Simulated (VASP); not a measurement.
# MnHg (P4/mmm) in VASP: notebook, part 2 of 2

VASP 6.6.1.

## 4. Single point, PBE, collinear spin, ferromagnetic start (14.33 Å³/atom)

This run uses another cell than the first one, of 14.33 Å³/atom.

Input file INCAR:

```
SYSTEM = MnHg
ALGO = Normal
EDIFF = 1E-6
ENCUT = 520
GGA = PE
ISIF = 2
ISMEAR = -1
ISPIN = 2
LASPH = .True.
LCHARG = .False.
LMAXMIX = 4
LORBIT = 11
LREAL = .False.
LWAVE = .False.
MAGMOM = 4 0
NBANDS = 24
NELM = 150
PREC = Accurate
SIGMA = 0.05
```

Input file KPOINTS:

```
k-points
0
Gamma
  12 12 12
  0 0 0
```

Input file POSCAR:

```
MnHg
1.0
    3.0523088170      0.0000000000      0.0000000000
    0.0000000000      3.0523088170      0.0000000000
    0.0000000000      0.0000000000      3.0755167612
Mn Hg
1 1
Direct
    0.5000000000      0.5000000000      0.5000000000
    0.0000000000      0.0000000000      0.0000000000
```

Potentials or basis: VASP PAW PBE potentials, release 64 (Mn_pv, Hg).

On the command line:

```sh
cat potpaw_PBE.64/Mn_pv/POTCAR potpaw_PBE.64/Hg/POTCAR > POTCAR
mpirun -np 1 vasp_std > vasp.out
```

OUTCAR:

```text
SYSTEM = MnHg
   EDIFF = 1E-6
   ENCUT = 520
   GGA = PE
   ISIF = 2
   ISMEAR = -1
   ISPIN = 2
   LASPH = .True.
   LORBIT = 11
   LREAL = .False.
   NELM = 150
   PREC = Accurate

 ion  position               nearest neighbor table
   1  0.500  0.500  0.500-   2 2.65   2 2.65   2 2.65   2 2.65   2 2.65   2 2.65   2 2.65   2 2.65

   2  0.000  0.000  0.000-   1 2.65   1 2.65   1 2.65   1 2.65   1 2.65   1 2.65   1 2.65   1 2.65

  LATTYP: Found a simple tetragonal cell.
 ALAT       =     3.0523088170
 C/A-ratio  =     1.0076034063

  Lattice vectors:

 A1 = (   3.0523088170,   0.0000000000,   0.0000000000)
 A2 = (   0.0000000000,   3.0523088170,   0.0000000000)
 A3 = (   0.0000000000,   0.0000000000,   3.0755167612)

Analysis of symmetry for initial positions (statically):
=====================================================================
 Subroutine PRICEL returns:
 Original cell was already a primitive cell.

 Routine SETGRP: Setting up the symmetry group for a
 simple tetragonal supercell.

 Subroutine GETGRP returns: Found 16 space group operations
 (whereof 16 operations were pure point group operations)
 out of a pool of 16 trial point group operations.
[... 1487 lines left out ...]

------------------------ aborting loop because EDIFF is reached ----------------------------------------

  FORCE on cell =-STRESS in cart. coord.  units (eV):
  Direction    XX          YY          ZZ          XY          YZ          ZX
  --------------------------------------------------------------------------------------
  -------------------------------------------------------------------------------------
  Total        6.1606085      6.1606085      6.1553983      0.0000000      0.0000000      0.0000000
  in kB      344.4761453    344.4761453    344.1848108      0.0000000      0.0000000      0.0000000
  external PRESSURE =     344.3790338 kB  Pullay stress =       0.0000000 kB

 VOLUME and BASIS-vectors are now :
 -----------------------------------------------------------------------------
  energy-cutoff  :      520.00
  volume of cell :       28.65
      direct lattice vectors                 reciprocal lattice vectors
     3.052308817  0.000000000  0.000000000     0.327620847  0.000000000  0.000000000
     0.000000000  3.052308817  0.000000000     0.000000000  0.327620847  0.000000000
     0.000000000  0.000000000  3.075516761     0.000000000  0.000000000  0.325148610

 POSITION                                       TOTAL-FORCE (eV/Angst)
 -----------------------------------------------------------------------------------
      1.52615      1.52615      1.53776         0.000000      0.000000      0.000000
      0.00000      0.00000      0.00000         0.000000      0.000000      0.000000
 -----------------------------------------------------------------------------------
    total drift:                                0.000000      0.000000     -0.000000

  FREE ENERGIE OF THE ION-ELECTRON SYSTEM (eV)
  ---------------------------------------------------
  free  energy   TOTEN  =        -7.8073890327 eV

  energy  without entropy=       -7.7941202898  energy(sigma->0) =       -7.80075466

 total charge

# of ion       s       p       d       tot
------------------------------------------
    1        0.284   6.260   5.163  11.707
    2        0.858   0.715   9.292  10.864
--------------------------------------------------
tot          1.142   6.975  14.455  22.571

 magnetization (x)

# of ion       s       p       d       tot
------------------------------------------
    1        0.014   0.005   3.110   3.129
    2       -0.048  -0.063   0.054  -0.057
--------------------------------------------------
tot         -0.034  -0.058   3.164   3.071
```

OSZICAR:

```text
N       E                     dE             d eps       ncg     rms          rms(c)
DAV:   1     0.235718192999E+03    0.23572E+03   -0.13708E+04 19304   0.124E+03
DAV:   2    -0.408613404903E+00   -0.23613E+03   -0.22471E+03 19632   0.355E+02
DAV:   3    -0.816233511014E+01   -0.77537E+01   -0.77253E+01 21792   0.714E+01
DAV:   4    -0.820917229371E+01   -0.46837E-01   -0.46834E-01 21216   0.532E+00
DAV:   5    -0.820968057774E+01   -0.50828E-03   -0.50827E-03 22696   0.515E-01    0.158E+01
DAV:   6    -0.788894727541E+01    0.32073E+00   -0.35148E+00 21424   0.157E+01    0.780E+00
DAV:   7    -0.784958038772E+01    0.39367E-01   -0.14186E+00 21648   0.109E+01    0.753E+00
DAV:   8    -0.780621352270E+01    0.43367E-01   -0.16698E-01 21592   0.314E+00    0.279E+00
DAV:   9    -0.780635871377E+01   -0.14519E-03   -0.13635E-02 22056   0.102E+00    0.930E-01
DAV:  10    -0.780736858321E+01   -0.10099E-02   -0.23259E-03 21184   0.462E-01    0.732E-02
DAV:  11    -0.780738257377E+01   -0.13991E-04   -0.12312E-04 21896   0.905E-02    0.310E-02
DAV:  12    -0.780738827671E+01   -0.57029E-05   -0.57595E-06 21512   0.225E-02    0.152E-02
DAV:  13    -0.780738928632E+01   -0.10096E-05   -0.13348E-06 17288   0.101E-02    0.751E-03
DAV:  14    -0.780738903267E+01    0.25365E-06   -0.21253E-07 11392   0.403E-03
   1 F= -.78073890E+01 E0= -.78007547E+01  d E =-.132687E-01  mag=     3.1365
```

Wall time 2 min (1 thread of Intel Xeon 8481C, shared host); peak memory 0.31 GiB.

Results:

```yaml
Free_energy: -7.8074 eV
Pressure: 34.4 GPa
Net_moment: 3.14 μB per cell
Site_moments: Mn +3.13; Hg -0.06 μB
Valence_electrons_inside_the_program's_atomic_spheres: Mn 11.71; Hg 10.86
```

Levels at points of the mesh, in eV from the Fermi level:
Spin up:
```tsv
k point	band 11	band 12	band 13	band 14	band 15	band 16	band 17	band 18
(0.00, 0.00, 0.00)	-2.29	-1.16	-1.16	-1.16	5.92	6.17	6.17	12.65
(0.50, 0.00, 0.00)	-3.04	-2.38	-2.33	-1.57	-0.42	12.48	12.71	13.45
(0.50, 0.50, 0.00)	-1.85	-1.85	-1.13	-1.13	-0.94	2.53	5.28	13.25
(0.00, 0.00, 0.50)	-3.04	-2.33	-2.33	-1.55	-0.50	12.62	12.62	13.53
(0.50, 0.00, 0.50)	-1.92	-1.89	-1.13	-1.12	-0.97	2.48	5.20	13.37
(0.50, 0.50, 0.50)	-3.91	-0.95	-0.90	2.01	5.58	5.58	5.65	6.66
```
Spin down:
| k point | band 7 | band 8 | band 9 | band 10 | band 11 | band 12 | band 13 | band 14 | band 15 | band 16 |
| --- | --- | --- | --- | --- | --- | --- | --- | --- | --- | --- |
| (0.00, 0.00, 0.00) | -7.42 | -7.42 | -7.40 | 0.08 | 0.12 | 1.84 | 1.84 | 1.86 | 6.26 | 6.51 |
| (0.50, 0.00, 0.00) | -7.96 | -7.23 | -5.30 | -4.78 | -0.67 | 0.27 | 0.34 | 1.47 | 2.36 | 13.11 |
| (0.50, 0.50, 0.00) | -8.17 | -6.51 | -3.38 | -1.67 | -1.67 | 0.52 | 1.71 | 1.71 | 2.07 | 4.64 |
| (0.00, 0.00, 0.50) | -7.94 | -7.21 | -5.34 | -4.88 | -0.70 | 0.33 | 0.33 | 1.50 | 2.30 | 13.23 |
| (0.50, 0.00, 0.50) | -8.12 | -6.54 | -3.45 | -1.74 | -1.71 | 0.46 | 1.72 | 1.73 | 2.05 | 4.60 |
| (0.50, 0.50, 0.50) | -6.50 | -6.47 | -2.22 | -2.22 | -2.22 | 1.92 | 2.10 | 2.12 | 7.00 | 7.00 |

Caveat: the cell stands under pressure; spin-orbit coupling is left out, which moves the levels of the heavy elements.

## 5. Single point, PBE, collinear spin, ferromagnetic start (15.40 Å³/atom)

This run uses another cell than the first one, of 15.40 Å³/atom.

Input file INCAR:

```
SYSTEM = MnHg
  PREC = Accurate
  ENCUT = 520
  EDIFF = 1E-6
  ISMEAR = -1
  SIGMA = 0.05
  LREAL = .FALSE.
  LASPH = .TRUE.
  NELM = 150
  ALGO = Normal
  ISIF = 2
  LWAVE = .FALSE.
  LCHARG = .FALSE.
  ISPIN = 2
  MAGMOM = 4 0
  LORBIT = 11
  LMAXMIX = 4
  GGA = PE
  NBANDS = 24
```

Input file KPOINTS:

```
Automatic mesh
0
G
  12 12 12
  0 0 0
```

Input file POSCAR:

```
MnHg
1.0
    3.1267845638      0.0000000000      0.0000000000
    0.0000000000      3.1267845638      0.0000000000
    0.0000000000      0.0000000000      3.1505587774
Mn Hg
1 1
Direct
    0.5000000000      0.5000000000      0.5000000000
    0.0000000000      0.0000000000      0.0000000000
```

Potentials or basis: VASP PAW PBE potentials, release 64 (Mn_pv, Hg).

On the command line:

```sh
cat potpaw_PBE.64/Mn_pv/POTCAR potpaw_PBE.64/Hg/POTCAR > POTCAR
mpirun -np 1 vasp_std > vasp.out
```

OUTCAR:

```text
SYSTEM = MnHg
   PREC = Accurate
   ENCUT = 520
   EDIFF = 1E-6
   ISMEAR = -1
   LREAL = .FALSE.
   LASPH = .TRUE.
   NELM = 150
   ISIF = 2
   ISPIN = 2
   LORBIT = 11
   GGA = PE

 ion  position               nearest neighbor table
   1  0.500  0.500  0.500-   2 2.71   2 2.71   2 2.71   2 2.71   2 2.71   2 2.71   2 2.71   2 2.71

   2  0.000  0.000  0.000-   1 2.71   1 2.71   1 2.71   1 2.71   1 2.71   1 2.71   1 2.71   1 2.71

  LATTYP: Found a simple tetragonal cell.
 ALAT       =     3.1267845638
 C/A-ratio  =     1.0076034063

  Lattice vectors:

 A1 = (   3.1267845638,   0.0000000000,   0.0000000000)
 A2 = (   0.0000000000,   3.1267845638,   0.0000000000)
 A3 = (   0.0000000000,   0.0000000000,   3.1505587774)

Analysis of symmetry for initial positions (statically):
=====================================================================
 Subroutine PRICEL returns:
 Original cell was already a primitive cell.

 Routine SETGRP: Setting up the symmetry group for a
 simple tetragonal supercell.

 Subroutine GETGRP returns: Found 16 space group operations
 (whereof 16 operations were pure point group operations)
 out of a pool of 16 trial point group operations.

The static configuration has the point symmetry D_4h.

Analysis of symmetry for dynamics (positions and initial velocities):
=====================================================================
 Subroutine PRICEL returns:
 Original cell was already a primitive cell.

 Routine SETGRP: Setting up the symmetry group for a
 simple tetragonal supercell.

 Subroutine GETGRP returns: Found 16 space group operations
 (whereof 16 operations were pure point group operations)
 out of a pool of 16 trial point group operations.

The dynamic configuration has the point symmetry D_4h.

Analysis of structural, dynamic, and magnetic symmetry:
=====================================================================
 Subroutine PRICEL returns:
 Original cell was already a primitive cell.

 Routine SETGRP: Setting up the symmetry group for a
 simple tetragonal supercell.

[... 147 lines left out ...]
  ---------------------------------------------------
  free energy    TOTEN  =        -8.17000562 eV

  energy without entropy =       -8.15327506  energy(sigma->0) =       -8.16164034

 E-fermi :   7.0402     XC(G=0): -12.6243

 val. band max:        7.0299130414   @ k =   0.2500   0.1667   0.0833
 cond. band min:       7.0507479953   @ k =   0.1667   0.1667   0.2500
 fundamental gap:      0.0208349539
 Fermi energy:         7.0402240536

 spin component 1

 k-point     1 :       0.0000    0.0000    0.0000
  band No.  band energies     occupation
      1     -42.5745      1.00000
      2     -42.5588      1.00000
      3     -42.5588      1.00000
      4      -3.6766      1.00000
      5      -2.0000      1.00000
      6      -1.9871      1.00000
[... 637 lines left out ...]
     23      27.4599      0.00000
     24      28.7218      0.00000

 [... further k-points ...]

 spin component 2

 k-point     1 :       0.0000    0.0000    0.0000
  band No.  band energies     occupation
      1     -38.9962      1.00000
      2     -38.9895      1.00000
      3     -38.9895      1.00000
      4      -3.4955      1.00000
      5      -1.9820      1.00000
      6      -1.9648      1.00000
[... 637 lines left out ...]
     23      28.0790      0.00000
     24      29.0195      0.00000

 [... further k-points ...]

------------------------ aborting loop because EDIFF is reached ----------------------------------------

  FORCE on cell =-STRESS in cart. coord.  units (eV):
  Direction    XX          YY          ZZ          XY          YZ          ZX
  --------------------------------------------------------------------------------------
  -------------------------------------------------------------------------------------
  Total        3.8986743      3.8986743      3.8983521      0.0000000      0.0000000     -0.0000000
  in kB      202.7888317    202.7888317    202.7720711      0.0000000      0.0000000     -0.0000000
  external PRESSURE =     202.7832448 kB  Pullay stress =       0.0000000 kB

 VOLUME and BASIS-vectors are now :
 -----------------------------------------------------------------------------
  energy-cutoff  :      520.00
  volume of cell :       30.80
      direct lattice vectors                 reciprocal lattice vectors
     3.126784564  0.000000000  0.000000000     0.319817365  0.000000000  0.000000000
     0.000000000  3.126784564  0.000000000     0.000000000  0.319817365  0.000000000
     0.000000000  0.000000000  3.150558777     0.000000000  0.000000000  0.317404013

 POSITION                                       TOTAL-FORCE (eV/Angst)
 -----------------------------------------------------------------------------------
      1.56339      1.56339      1.57528         0.000000      0.000000      0.000000
      0.00000      0.00000      0.00000         0.000000      0.000000      0.000000
 -----------------------------------------------------------------------------------
    total drift:                                0.000000      0.000000     -0.000000

  FREE ENERGIE OF THE ION-ELECTRON SYSTEM (eV)
  ---------------------------------------------------
  free  energy   TOTEN  =        -8.1700056160 eV

  energy  without entropy=       -8.1532750616  energy(sigma->0) =       -8.16164034

 total charge

# of ion       s       p       d       tot
------------------------------------------
    1        0.272   6.231   5.095  11.598
    2        0.838   0.653   9.273  10.763
--------------------------------------------------
tot          1.110   6.883  14.368  22.361

 magnetization (x)

# of ion       s       p       d       tot
------------------------------------------
    1        0.018   0.009   3.357   3.384
    2       -0.051  -0.063   0.053  -0.061
--------------------------------------------------
tot         -0.033  -0.053   3.410   3.324
```

stdout:

```text
POSCAR found type information on POSCAR MnHg
 POSCAR found :  2 types and       2 ions
 scaLAPACK will be used
 LDA part: xc-table for (Slater+PW92), standard interpolation
 POSCAR, INCAR and KPOINTS ok, starting setup
 FFT: planning ... GRIDC
 FFT: planning ... GRID_SOFT
 FFT: planning ... GRID
 WAVECAR not read
 entering main loop
```

Wall time 2.7 min (1 thread of Intel Xeon 8481C, shared host); peak memory 0.32 GiB.

Results:

```
Free energy                                           : -8.1700 eV
Pressure                                              : 20.3 GPa
Net moment                                            : 3.41 μB per cell
Site moments                                          : Mn +3.38; Hg -0.06 μB
Valence electrons inside the program's atomic spheres : Mn 11.60; Hg 10.76
```

Caveat: the cell stands under pressure; spin-orbit coupling is left out, which moves the levels of the heavy elements.

## 6. Single point, PBE, collinear spin, ferromagnetic start (16.48 Å³/atom)

This run uses another cell than the first one, of 16.48 Å³/atom.

Input file INCAR:

```
SYSTEM = MnHg
PREC     = Accurate       ! precision mode
ENCUT    = 520            ! plane-wave cutoff, eV
EDIFF    = 1E-6           ! SCF threshold, eV
ISMEAR   = -1             ! smearing method
SIGMA    = 0.05           ! smearing width, eV
LREAL    = .FALSE.        ! projectors in reciprocal space
LASPH    = .TRUE.         ! aspherical terms in the spheres
NELM     = 150            ! most SCF steps
ALGO     = Normal         ! electronic algorithm
ISIF     = 2              ! what is computed and relaxed
LWAVE    = .FALSE.        ! write WAVECAR
LCHARG   = .FALSE.        ! write CHGCAR
ISPIN    = 2              ! spin polarisation
MAGMOM   = 4 0            ! initial moments
LORBIT   = 11             ! projections on sites
LMAXMIX  = 4              ! l up to which the mixer works
GGA      = PE             ! functional
NBANDS   = 24             ! bands
```

Input file KPOINTS:

```
regular mesh
0
G
  12 12 12
  0 0 0
```

Input file POSCAR:

```
MnHg
1.0
    3.1978720606      0.0000000000      0.0000000000
    0.0000000000      3.1978720606      0.0000000000
    0.0000000000      0.0000000000      3.2221867813
Mn Hg
1 1
Direct
    0.5000000000      0.5000000000      0.5000000000
    0.0000000000      0.0000000000      0.0000000000
```

Potentials or basis: VASP PAW PBE potentials, release 64 (Mn_pv, Hg).

On the command line:

```sh
cat potpaw_PBE.64/Mn_pv/POTCAR potpaw_PBE.64/Hg/POTCAR > POTCAR
mpirun -np 1 vasp_std > vasp.out
```

It took 3 min on 1 thread of Intel Xeon 8481C, shared host; peak memory 0.34 GiB.

Results (log left out):

```yaml
Free_energy: -8.3798 eV
Pressure: 11.1 GPa
Net_moment: 3.67 μB per cell
Site_moments: Mn +3.61; Hg -0.06 μB
Valence_electrons_inside_the_program's_atomic_spheres: Mn 11.51; Hg 10.69
```

Stress tensor (GPa, compression positive):
```
11.12  0.00  0.00
 0.00 11.12  0.00
 0.00  0.00 10.99
```

Levels at points of the mesh, in eV from the Fermi level:
Spin up:
```
           k point  band 10  band 11  band 12  band 13  band 14  band 15  band 16  band 17  band 18  band 19
(0.00, 0.00, 0.00)    -2.75    -2.74    -1.75    -1.75    -1.75     5.16     5.39     5.39    10.11    12.11
(0.50, 0.00, 0.00)    -4.97    -3.23    -2.64    -2.61    -2.03    -1.18    10.89    11.10    11.70    12.14
(0.50, 0.50, 0.00)    -2.46    -1.78    -1.78    -1.75    -1.75    -1.66     1.34     3.77    12.30    12.30
(0.00, 0.00, 0.50)    -5.06    -3.24    -2.61    -2.61    -2.02    -1.25    11.02    11.02    11.79    12.21
(0.50, 0.00, 0.50)    -2.48    -1.84    -1.82    -1.75    -1.75    -1.68     1.29     3.70    12.43    12.45
(0.50, 0.50, 0.50)    -3.81    -3.81    -1.66    -1.63     1.01     4.62     4.62     4.69     5.34     5.46
```
Spin down:
| k point | band 9 | band 10 | band 11 | band 12 | band 13 | band 14 |
| --- | --- | --- | --- | --- | --- | --- |
| (0.00, 0.00, 0.00) | -7.22 | 0.25 | 0.28 | 1.61 | 1.61 | 1.63 |
| (0.50, 0.00, 0.00) | -4.95 | -4.81 | -0.23 | 0.34 | 0.40 | 1.36 |
| (0.50, 0.50, 0.00) | -3.46 | -1.55 | -1.55 | 0.55 | 1.45 | 1.45 |
| (0.00, 0.00, 0.50) | -5.04 | -4.84 | -0.25 | 0.40 | 0.40 | 1.38 |
| (0.50, 0.00, 0.50) | -3.53 | -1.60 | -1.58 | 0.50 | 1.46 | 1.46 |
| (0.50, 0.50, 0.50) | -1.85 | -1.84 | -1.84 | 0.89 | 2.03 | 2.04 |

Caveat: the cell stands under pressure; spin-orbit coupling is left out, which moves the levels of the heavy elements.

## 7. Summary

| cell | gap on the mesh (eV) | pressure (GPa) | moment (μB) |
| --- | --- | --- | --- |
| a = 2.974, b = 2.974, c = 2.997 Å, 2 atoms | none | 55.1 | 2.79 |
| a = 3.052, b = 3.052, c = 3.076 Å, 2 atoms | none | 34.4 | 3.14 |
| a = 3.127, b = 3.127, c = 3.151 Å, 2 atoms | none | 20.3 | 3.41 |
| a = 3.198, b = 3.198, c = 3.222 Å, 2 atoms | none | 11.1 | 3.67 |

Alike in all rows: task single point; level PBE; potentials or basis VASP PAW PBE potentials, release 64 (Mn_pv, Hg); spin collinear, ferromagnetic start; k mesh 12 × 12 × 12; cutoff (eV) 520; smearing fermi-dirac 0.05 eV.

Caveats: the cell stands under pressure; spin-orbit coupling is left out, which moves the levels of the heavy elements.

Total energies depend on the potentials used, so only differences within one code and one set of settings carry meaning.

The gap in the log of VASP goes by the Fermi energy; the results here count the filled bands.